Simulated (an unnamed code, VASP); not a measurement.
**Two plane-wave programs on SiO2**

Contents of INCAR:

```
PREC = Accurate ; ENCUT = 600
EDIFF = 1E-6 ; ISMEAR = 0
SIGMA = 0.05 ; LREAL = F
LASPH = T ; NELM = 120
ALGO = Normal ; ISIF = 2
LWAVE = F ; LCHARG = F
GGA = PS ; NBANDS = 34
GGA_COMPAT = F
```

KPOINTS

```
regular mesh
0
Gamma
  6 6 4
```

Contents of POSCAR:

```
SiO2
1.0
    5.0797170108      0.0000000000      0.0000000000
   -2.5398585054      4.3991639754      0.0000000000
    0.0000000000      0.0000000000      5.5590141059
Si O
3 6
Direct
    0.4844128023      0.0000000000      0.0000000000
    0.5155871977      0.5155871977      0.3333333333
    0.0000000000      0.4844128023      0.6666666667
    0.4154623971      0.2411115553      0.1393825006
    0.2411115553      0.4154623971      0.5272841660
    0.7588884447      0.1743508417      0.8060491673
    0.5845376029      0.8256491583      0.1939508327
    0.8256491583      0.5845376029      0.4727158340
    0.1743508417      0.7588884447      0.8606174994
```

Input for the unnamed code:

```yaml
crystal:
  lattice:
    - [5.0797170108, 0.0, 0.0]
    - [-2.5398585054, 4.3991639754, 0.0]
    - [0.0, 0.0, 5.5590141059]
  atoms:
    - { symbol: Si, position: [0.4844128023, 0.0, 0.0] }
    - { symbol: Si, position: [0.5155871977, 0.5155871977, 0.3333333333] }
    - { symbol: Si, position: [0.0, 0.4844128023, 0.6666666667] }
    - { symbol: O, position: [0.4154623971, 0.2411115553, 0.1393825006] }
    - { symbol: O, position: [0.2411115553, 0.4154623971, 0.527284166] }
    - { symbol: O, position: [0.7588884447, 0.1743508417, 0.8060491673] }
    - { symbol: O, position: [0.5845376029, 0.8256491583, 0.1939508327] }
    - { symbol: O, position: [0.8256491583, 0.5845376029, 0.472715834] }
    - { symbol: O, position: [0.1743508417, 0.7588884447, 0.8606174994] }
basis:
  ecutwfc: 420
kpoints:
  mp_grid: { grid: [6, 6, 4] }
hamiltonian:
  xc: pbesol
scf:
  occupations: { method: gaussian, width: 0.05 }
output:
  forces: true
  stress: true
  eigenvalues: true
```

Change from the starting cell: mode 1 (-64.3 1/cm) frozen in, largest displacement +0.228 Å.

Alike in both runs: task single point; functional PBEsol; k mesh 6 × 6 × 4; occupations gaussian, width 0.05 eV; no spin polarisation.

```csv
,VASP,unnamed code
version,VASP 6.6.1,unnamed code
potentials or method,"VASP PAW PBE potentials, release 64 (Si, O), cutoff 600 eV","scalar-relativistic, plane waves, PAW"
valence electrons in the cell,48,48
```

The unnamed code gave:

- gap on the k mesh at the Fermi level (eV): 5.48
- least direct gap on the mesh (eV): 5.81
- pressure (GPa): -3.9
- rms of the force components (eV/Å): 0.072

Q: Estimate VASP's values.

A: gap on the k mesh at the Fermi level (eV): 5.48; least direct gap on the mesh (eV): 5.82; pressure (GPa): -3.6; rms of the force components (eV/Å): 0.070.

VASP's potentials were made for PBE, not for PBEsol. Atom by atom the forces differ by 0.005 eV/Å (rms over components).

How long it took:

- unnamed code: 4.7 s of wall time on 2 threads of an Arm Neoverse V1, started by `dft run input.yaml --threads 2 --pin off --max-ram 5120MiB --backend cpu --events-out ev --progress --plain --runs-dir out`.

Each time is that of a single run on a host shared with other jobs, which can slow it. A time includes anything else that the run computed. The unnamed code was a development build. These times show the scale of the cost.
